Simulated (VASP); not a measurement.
Wanted: the native input for a VASP 6.6.1 run.

```
Task                   : single point
Functional             : PBE
Potentials or basis    : VASP PAW PBE potentials, release 64 (In_d, S)
Cutoff                 : 500 eV
k mesh                 : 4 × 4 × 2
Occupations            : gaussian, width 0.1 eV
Spin                   : no spin polarisation
Dipole correction      : no
Further INCAR settings : ALGO = Normal; EDIFF = 1e-06; NBANDS = 62
```

The structure of In3S2 lies in POSCAR:

```
In3S2
1.0
    5.4130225884      0.4794656850      0.2652824753
    1.1563932403      6.2790040723      0.1792193325
    1.9577258199      2.1606372844      9.8155019280
In S
6 4
Direct
    0.2221985939      0.3316369112      0.0306722796
    0.8530497138      0.7213828430      0.4605588209
    0.6537358657      0.1242206906      0.6763791614
    0.2555538484      0.8775479615      0.2283124925
    0.7669821804      0.8916594078      0.0516820173
    0.3272481027      0.9961812509      0.5512874106
    1.0076380273      0.7488611135      0.6775420992
    0.2483229510      0.7415381450      0.9958845047
    0.7047467600      0.2644611750      0.8761421343
    0.9605239568      0.3025105016      0.4515390794
```

The input as run:

INCAR

```
SYSTEM = In3S2
PREC     = Accurate       ! precision mode
ENCUT    = 500            ! plane-wave cutoff, eV
EDIFF    = 1E-6           ! SCF threshold, eV
ISMEAR   = 0              ! smearing method
SIGMA    = 0.1            ! smearing width, eV
LREAL    = .False.        ! projectors in reciprocal space
LASPH    = .True.         ! aspherical terms in the spheres
NELM     = 120            ! most SCF steps
ALGO     = Normal         ! electronic algorithm
ISIF     = 2              ! what is computed and relaxed
LWAVE    = .False.        ! write WAVECAR
LCHARG   = .False.        ! write CHGCAR
GGA      = PE             ! functional
NBANDS   = 62             ! bands
GGA_COMPAT= .False.
```

KPOINTS

```
Automatic mesh
0
Gamma
  4 4 2
  0 0 0
```

Potentials or basis: VASP PAW PBE potentials, release 64 (In_d, S).

Run with:

```bash
$ cat potpaw_PBE.64/In_d/POTCAR potpaw_PBE.64/S/POTCAR > POTCAR
$ mpirun -np 1 vasp_std > vasp.out
```

Results of the run:

The pressure is 0.1 GPa. The largest force is 0.044 eV/Å and the band gap on the k mesh is 0.49 eV (least direct gap 0.56 eV).

Caveat: spin-orbit coupling is left out, which moves the levels of the heavy elements.

Wall time 18 min on 1 thread of AMD EPYC 7571, on a shared host, peak memory 0.49 GiB.
